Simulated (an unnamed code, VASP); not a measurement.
ZrTeSe in VASP and in the unnamed code

POSCAR

```
ZrTeSe
1.0
    3.9220401623      0.0000000000      0.0000000000
   -1.9610200811      3.3965864153      0.0000000000
    0.0000000000      0.0000000000     31.0863133048
Zr Se Te
1 1 1
Direct
    0.0000000000      0.0000000000      0.2937718233
    0.3333333333      0.6666666667      0.3404670548
    0.6666666667      0.3333333333      0.2343105616
```

File INCAR.step1:

```
ALGO = Normal
DIPOL = 0.5 0.5 0.290
EDIFF = 1E-5
ENCUT = 520
GGA = PE
IDIPOL = 3
ISIF = 2
ISMEAR = -1
LASPH = True
LCHARG = False
LDIPOL = True
LREAL = False
LWAVE = True
NBANDS = 19
NELM = 80
PREC = Accurate
SIGMA = 0.02
```

INCAR.step2

```
ALGO = Normal
DIPOL = 0.5 0.5 0.290
EDIFF = 1E-6
ENCUT = 520
GGA = PE
HFSCREEN = 0.2079
IDIPOL = 3
ISIF = 2
ISMEAR = -1
ISTART = 1
LASPH = True
LCHARG = False
LDIPOL = True
LHFCALC = True
LREAL = False
LWAVE = False
NBANDS = 19
NELM = 80
PREC = Accurate
PRECFOCK = Normal
SIGMA = 0.02
```

Contents of KPOINTS:

```
k-points
0
Gamma
  6 6 1
```

Input for the unnamed code:

```yaml
crystal:
  lattice:
    - [3.9220401623, 0.0, 0.0]
    - [-1.9610200811, 3.3965864153, 0.0]
    - [0.0, 0.0, 31.0863133048]
  atoms:
    - { symbol: Zr, position: [0.0, 0.0, 0.2937718233] }
    - { symbol: Se, position: [0.3333333333, 0.6666666667, 0.3404670548] }
    - { symbol: Te, position: [0.6666666667, 0.3333333333, 0.2343105616] }
  periodic: [true, true, false]
kpoints:
  mp_grid: { grid: [6, 6, 1] }
  band_path:
    path: [[0.0, 0.0, 0.0], [0.5, 0.0, 0.0], [0.3333333333, 0.3333333333, 0.0]]
    npoints: 1
hamiltonian:
  xc: hse06
scf:
  occupations: { method: fermi_dirac, width: 0.02 }
  n_extra_bands: 4
output:
  forces: true
  stress: true
  eigenvalues: true
  write_density: true
  write_potential: true
  elf: true
  volumetric_format: npy
```

Alike in both runs: task single point; functional HSE06; k mesh 6 × 6 × 1; occupations fermi-dirac, width 0.02 eV; no spin polarisation.

|  | VASP | unnamed code |
| --- | --- | --- |
| version | VASP 6.6.1 | unnamed code |
| potentials or method | VASP PAW PBE potentials, release 64 (Zr_sv, Se, Te) | plane waves, PAW |
| plane-wave cutoff (eV) | 520 | 420 |
| valence electrons in the cell | 24 | 44 |

The unnamed code gave:

* rms of the force components (eV/Å): 0.070

Task: Estimate VASP's values.

Result: rms of the force components (eV/Å): 0.076.

Atom by atom the forces differ by 0.007 eV/Å (rms over components). VASP's potentials hold 24 valence electrons a cell and the unnamed code's 44, so a difference there can come from the potentials and not from the codes. The unnamed code's warnings: stress exchange threshold loose, stress scf threshold loose.

Neither program's run includes spin-orbit coupling.

Time and hardware:

- unnamed code: 80 s of wall time on 1 NVIDIA H100 GPU, with 2 threads of an AMD EPYC 7R13 (Zen 3).

Each run was timed once on a shared host, so it is rough. A time includes anything else that the run computed. The unnamed code was a development build.
